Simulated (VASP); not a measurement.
Set up this calculation in VASP 6.6.1, as the native input.

* Task: single point
* Functional: PBE
* Dispersion: D3(BJ)
* Potentials or basis: VASP PAW PBE potentials, release 64 (Te, Mo_sv)
* Cutoff: 500 eV
* k mesh: 9 × 9 × 2
* Occupations: gaussian, width 0.02 eV
* Spin: no spin polarisation
* Dipole correction: no
* Further INCAR settings: ALGO = Normal; EDIFF = 1e-06; NBANDS = 35

The structure of Te2Mo lies in POSCAR:

```
Te2Mo
1.0
    3.4966036110      0.0000000000      0.0000000000
   -1.7483018055      3.0281475541      0.0000000000
    0.0000000000      0.0000000000     13.6999443992
Te Mo
4 2
Direct
    0.3333333333      0.6666666667      0.6173630939
    0.6666666667      0.3333333333      0.1173630939
    0.3333333333      0.6666666667      0.8826369061
    0.6666666667      0.3333333333      0.3826369061
    0.3333333333      0.6666666667      0.2500000000
    0.6666666667      0.3333333333      0.7500000000
```

These files were run (other wordings do the same):

INCAR

```
SYSTEM = Te2Mo
ALGO     = Normal         ! electronic algorithm
EDIFF    = 1E-6           ! SCF threshold, eV
ENCUT    = 500            ! plane-wave cutoff, eV
GGA      = PE             ! functional
GGA_COMPAT= .False.      
ISIF     = 2              ! what is computed and relaxed
ISMEAR   = 0              ! smearing method
IVDW     = 12             ! dispersion correction
LASPH    = .True.         ! aspherical terms in the spheres
LCHARG   = .False.        ! write CHGCAR
LREAL    = .False.        ! projectors in reciprocal space
LWAVE    = .False.        ! write WAVECAR
NBANDS   = 35             ! bands
NELM     = 120            ! most SCF steps
PREC     = Accurate       ! precision mode
SIGMA    = 0.02           ! smearing width, eV
```

KPOINTS

```
k-points
0
Gamma
  9 9 2
  0 0 0
```

Potentials or basis: VASP PAW PBE potentials, release 64 (Te, Mo_sv).

Command:

```console
$ cat potpaw_PBE.64/Te/POTCAR potpaw_PBE.64/Mo_sv/POTCAR > POTCAR
$ mpirun -np 1 vasp_std > vasp.out
```

It gave:

| Item | Value |
| --- | --- |
| Pressure | 0.0 GPa |
| Largest force | 0.015 eV/Å |
| Band gap on the k mesh | 0.67 eV (least direct gap 1.04 eV) |
| Dispersion energy per atom | -0.554 eV |

Caveat: spin-orbit coupling is left out, which moves the levels of the heavy elements.

It took 2.1 min on 1 thread of Intel Xeon 8481C, on a shared host, peak memory 0.32 GiB.
